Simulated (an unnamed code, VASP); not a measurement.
CuO in VASP and in the unnamed code

```xyz
4
Lattice="2.0425 -2.0503 0.0000 2.0425 2.0503 0.0000 0.0000 0.0000 5.0923" Properties=species:S:1:pos:R:3 pbc="T T T"
Cu    1.0213    1.0252    0.0000
Cu    1.0213   -1.0252    2.5461
O     2.0425    0.0000    1.2731
O     2.0425    0.0000    3.8192
```

Alike in both runs: functional PBEsol; k mesh 14 × 14 × 8; occupations gaussian, width 0.1 eV; no spin polarisation.

The unnamed code relaxed the structure, and its values are those at the end. VASP's run is a single point on that final structure, the one shown.

|  | VASP | unnamed code |
| --- | --- | --- |
| version | VASP 6.6.1 | unnamed code |
| potentials or method | VASP PAW PBE potentials, release 64 (Cu, O) | scalar-relativistic, plane waves, PAW |
| plane-wave cutoff (eV) | 520 | 420 |
| valence electrons in the cell | 34 | 50 |

VASP gave:

```
gap on the k mesh at the Fermi level (eV) : none
pressure (GPa)                            : 0.8
```

Problem. Estimate the unnamed code's values.

Solution. gap on the k mesh at the Fermi level (eV): none; pressure (GPa): 0.0.

VASP's potentials were made for PBE, not for PBEsol. A gap of «none» marks a metal or a gap that the smearing closes. The functional is the same, so the differences come from potentials, cutoffs and numerics. VASP's potentials hold 34 valence electrons a cell and the unnamed code's 50, so a difference there can come from the potentials and not from the codes.

How long it took:

|  | VASP | unnamed code |
| --- | --- | --- |
| wall time | not given | 189 s |
| run on | 1 core | 1 thread |
| processor | virtual AMD Turin | Arm Neoverse V1 |
| launch command | `mpirun -np 1 vasp_std > vasp.out` | `dft run input.yaml --threads 1 --pin off --max-ram 2560MiB --backend cpu --events-out ev --progress --plain --runs-dir out` |

Each time is that of a single run on a shared host, so it is rough. The unnamed code's time covers its whole relaxation, of 10 steps. The unnamed code was a development build.
